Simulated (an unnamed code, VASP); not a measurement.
## Two plane-wave programs on BaF2

File POSCAR:

```
BaF2
1.0
    0.0000000000      3.1383305200      3.1383305200
    3.1383305200      0.0000000000      3.1383305200
    3.1383305200      3.1383305200      0.0000000000
Ba F
1 2
Direct
    0.0000000000      0.0000000000      0.0000000000
    0.2500000000      0.2500000000      0.2500000000
    0.7500000000      0.7500000000      0.7500000000
```

File INCAR.step1:

```
PREC     = Accurate       # precision mode
ENCUT    = 580            # plane-wave cutoff, eV
ISMEAR   = -1             # smearing method
SIGMA    = 0.02           # smearing width, eV
LREAL    = F              # projectors in reciprocal space
LASPH    = T              # aspherical terms in the spheres
NELM     = 120            # most SCF steps
GGA      = PE             # functional
ALGO     = Normal         # electronic algorithm
EDIFF    = 1E-5           # SCF threshold, eV
LWAVE    = T              # write WAVECAR
LCHARG   = F              # write CHGCAR
GGA_COMPAT= F            
IBRION   = 2              # ionic algorithm
EDIFFG   = -0.01          # ionic threshold
NELMIN   = 4            
NSW      = 100            # ionic steps
```

INCAR.step2

```
PREC     = Accurate       # precision mode
ENCUT    = 580            # plane-wave cutoff, eV
EDIFF    = 1E-7           # SCF threshold, eV
ISMEAR   = -1             # smearing method
SIGMA    = 0.02           # smearing width, eV
LREAL    = F              # projectors in reciprocal space
LASPH    = T              # aspherical terms in the spheres
NELM     = 120            # most SCF steps
ALGO     = Normal         # electronic algorithm
ISIF     = 2              # what is computed and relaxed
LWAVE    = F              # write WAVECAR
LCHARG   = F              # write CHGCAR
METAGGA  = R2SCAN         # meta-GGA
LMIXTAU  = T            
IBRION   = 2              # ionic algorithm
NSW      = 50             # ionic steps
EDIFFG   = -0.01          # ionic threshold
ISTART   = 1            
GGA_COMPAT= F            
NELMIN   = 4
```

KPOINTS

```
Automatic mesh
0
Gamma
  8 8 8
```

Input for the unnamed code:

```yaml
crystal:
  lattice:
    - [0.0, 3.13833052, 3.13833052]
    - [3.13833052, 0.0, 3.13833052]
    - [3.13833052, 3.13833052, 0.0]
  atoms:
    - { symbol: Ba, position: [0.0, 0.0, 0.0] }
    - { symbol: F, position: [0.25, 0.25, 0.25] }
    - { symbol: F, position: [0.75, 0.75, 0.75] }
  symmetry: { tolerance: 0.0003 }
hamiltonian:
  xc: r2scan
  pseudopotentials: { kind: paw, paw: { folder: soft_1 } }
basis:
  ecutwfc: 500
magnetization:
  spin_polarized: false
scf:
  occupations: { method: fermi_dirac, width: 0.02 }
kpoints:
  mp_grid: { grid: [8, 8, 8], shift: [0, 0, 0] }
  band_path:
    path:
      - [0.0, 0.0, 0.0]
      - [0.5, 0.0, 0.5]
      - [0.625, 0.25, 0.625]
      - [0.375, 0.375, 0.75]
      - [0.0, 0.0, 0.0]
      - [0.5, 0.5, 0.5]
      - [0.5, 0.25, 0.75]
      - [0.5, 0.0, 0.5]
    npoints: 10
output:
  forces: true
  stress: true
  eigenvalues: true
  write_potential: true
  elf: true
  volumetric_format: npy
  dos: { e_range: [-12, 8], de: 0.05 }
relax:
  max_steps: 30
```

Alike in both runs: task relaxation of the atoms; functional r2SCAN; k mesh 8 × 8 × 8; occupations fermi-dirac, width 0.02 eV; no spin polarisation.

|  | VASP | unnamed code |
| --- | --- | --- |
| version | VASP 6.6.1 | unnamed code |
| potentials or method | VASP PAW PBE potentials, release 64 (Ba_sv, F) | PAW plane waves |
| plane-wave cutoff (eV) | 580 | 500 |
| valence electrons in the cell | 24 | 24 |

|  | VASP | unnamed code | unnamed code less VASP |
| --- | --- | --- | --- |
| gap on the k mesh at the Fermi level, each at its own relaxed structure (eV) | 7.18 | 7.25 | +0.071 |

VASP's potentials were made for PBE, not for r2SCAN. The unnamed code's warnings: stress scf threshold loose.

Neither program's run includes spin-orbit coupling. Noted on VASP's run: the relaxation stopped at its first step, so nothing moved.

Time and hardware:

|  | unnamed code | VASP |
| --- | --- | --- |
| wall time | 5 s | not given |
| run on | 2 threads | 1 core |
| processor | Intel Xeon Platinum 8488C (Sapphire Rapids) | virtual AMD Turin |
| launch command | `dft run input.yaml --threads 2 --pin off --max-ram 5632MiB --backend cpu --events-out ev --progress --plain --runs-dir out` | `mpirun -np 1 vasp_std > vasp.out` |

Each run was timed once on a host shared with other jobs, which can slow it. The unnamed code's time covers its whole relaxation. The unnamed code was a development build.
